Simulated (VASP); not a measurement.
Input of a VASP 6.6.1 run:

The input INCAR:

```
ALGO = Normal ; EDIFF = 1E-6
ENCUT = 400 ; GGA = PE
GGA_COMPAT = False ; ISIF = 2
ISMEAR = 0 ; ISPIN = 2
KPAR = 2 ; LASPH = True
LCHARG = False ; LORBIT = 11
LREAL = Auto ; LWAVE = False
MAGMOM = 0 0 0.091 0 0.091 0.091 0 0 0 0 0 0.091 0 0 0 0 0.091 0 0.091 0 0.091 0.091 0 0 0 0 0.091 0 0 0 0.091 0 0.091 ; NBANDS = 92
NCORE = 2 ; NELECT = 131.0
NELM = 200 ; PREC = Accurate
SIGMA = 0.01
```

File KPOINTS:

```
Automatic mesh
0
Gamma
  2 2 2
  0.5 0.5 0.5
```

Contents of POSCAR:

```
Al16P17
1.0
    5.5073398859      5.5073398859     -5.5073398859
   -5.5073398859     -5.5073398859     -5.5073398859
   -5.5073398859      5.5073398859      5.5073398859
Al P
16 17
Direct
    0.2578903325      0.0060416630      0.7594813146
    0.4962480274      0.7500037930      0.7451516630
    0.7343270892      0.4890679127      0.7202315024
    0.7339458646     -0.0047599295      0.2393530319
   -0.0041447046      1.0088110433     -0.0154512244
    0.2403565501      0.7503388691     -0.0024730864
    0.4868062334      0.5043368719     -0.0072723157
    0.7567412561      0.2546628032      0.0017645895
    0.0036755460      0.2528316855      0.7459660859
    0.5189977872      0.0093307391      0.5114522094
    0.7446257356      0.7506162759      0.4904141226
    0.0703895437      0.7698895260      0.3189032777
    0.2583037984      0.4923917639      0.2522270192
    0.5013845378      0.2480542889      0.2418658943
    0.0025970046      0.4937129136      0.5018733750
    0.2534736317      0.2458110671      0.4982887600
    0.2473158440      1.0023163900      0.0014100996
    0.4881713818      0.7503096869     -0.0090443849
    0.7311879404      0.4974930257     -0.0197419577
    0.7587218114      0.0041308932      0.4974344340
   -0.0158000377      0.9939349795      0.2351076217
    0.2845955734      0.7519562456      0.2629517708
    0.5040728470      0.4973548456      0.2433590230
    0.7534308798      0.2529681008      0.2477037824
    0.0036684394      0.2610421824     -0.0030599575
    0.5047069125      1.0065315566      0.7531948982
    0.7430304701      0.7502653720      0.7391078285
    0.0037361702      0.7500346123      0.5206381940
    0.2487941308      0.4927952386      0.4966134767
    0.4912654639      0.2370355212      0.4825988557
   -0.0048122223      0.4980035785      0.7482835595
    0.2491773890      0.2462623276      0.7444623523
   -0.0574063494      0.7426365666      0.0489584024
```

Potentials or basis: VASP PAW PBE potentials, release 64 (Al, P).

Launch:

```console
$ cat potpaw_PBE.64/Al/POTCAR potpaw_PBE.64/P/POTCAR > POTCAR
$ mpirun -np 4 vasp_std > vasp.out
```

Estimate the net moment.

0.50 μB per cell.

Estimate the largest force.

0.056 eV/Å.

Forces in eV/Å, atoms in the order of the input:
```
Al  -0.007 -0.002  0.007
Al   0.002 -0.001  0.000
Al  -0.018  0.011 -0.009
Al  -0.016  0.000  0.002
Al   0.015  0.006  0.012
Al   0.000  0.006 -0.004
Al   0.010  0.005  0.007
Al   0.011  0.014  0.003
Al  -0.002 -0.007  0.005
Al   0.007 -0.005 -0.003
Al   0.004  0.017 -0.005
Al   0.001 -0.013 -0.013
Al  -0.001 -0.004  0.001
Al  -0.005 -0.007  0.004
Al  -0.002 -0.001  0.002
Al  -0.011  0.015 -0.018
P    0.007 -0.003 -0.002
P    0.001 -0.006 -0.008
P   -0.023 -0.021 -0.038
P   -0.008 -0.002 -0.009
P    0.053  0.001  0.019
P   -0.013 -0.015  0.009
P    0.005 -0.001  0.007
P    0.003 -0.002  0.003
P   -0.001  0.003 -0.001
P   -0.009  0.010 -0.003
P    0.007  0.001 -0.004
P    0.008 -0.018 -0.004
P    0.007  0.009  0.003
P    0.003  0.000  0.005
P    0.003 -0.013 -0.004
P    0.000  0.000  0.000
P   -0.030  0.023  0.037
```

Caveat: the k points lie up to 0.40 Å⁻¹ apart; the cell carries a net charge on a neutralising background, which shifts energy and pressure; the cell differs from its parent crystal (with an interstitial atom, then relaxed in part).

Cost: a run of the PBE single point behind this (33 atoms in its input) needed 1.7 min (wall time) on 4 MPI ranks of Intel Xeon 6975P-C (Granite Rapids). The host was shared with other jobs.
